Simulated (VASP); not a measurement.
A run of VASP 6.6.1 is set up as follows.

Contents of INCAR:

```
SYSTEM = Li2ClF
PREC = Accurate
ENCUT = 750
EDIFF = 1E-6
ISMEAR = 0
SIGMA = 0.01
LREAL = .FALSE.
LASPH = .TRUE.
NELM = 120
ALGO = Normal
ISIF = 2
LWAVE = .FALSE.
LCHARG = .FALSE.
GGA = CA
NBANDS = 18
GGA_COMPAT = .FALSE.
```

KPOINTS

```
Automatic mesh
0
G
  4 4 4
  0 0 0
```

File POSCAR:

```
Li2ClF
1.0
    3.3431460492      0.0000000000      0.0000000000
    0.0000000000      3.3431460492      0.0000000000
    0.0000000000      0.0000000000      4.6012771323
F Li Cl
1 2 1
Direct
    0.0000000000      0.0000000000      0.0000000000
    0.0000000000      0.0000000000      0.5000000000
    0.5000000000      0.5000000000      0.0000000000
    0.5000000000      0.5000000000      0.5000000000
```

Potentials or basis: VASP PAW LDA potentials, release 64 (F, Li_sv, Cl).

Command:

```sh
$ cat potpaw_LDA.64/F/POTCAR potpaw_LDA.64/Li_sv/POTCAR potpaw_LDA.64/Cl/POTCAR > POTCAR
$ mpirun -np 1 vasp_std > vasp.out
```

Estimate the band gap on the k mesh.

6.19 eV.

What does it give for the pressure?

-3.4 GPa.

Stress tensor (GPa, compression positive):
```
-3.39  0.00  0.00
 0.00 -3.39  0.00
 0.00  0.00 -3.55
```

Caveat: the k points lie up to 0.47 Å⁻¹ apart. A k mesh can miss the band edges.

The LDA single point behind this (4 atoms in its input) took 36 s of wall time on one MPI rank of Intel Xeon 8259CL. The host was shared with other jobs, which can slow a run.
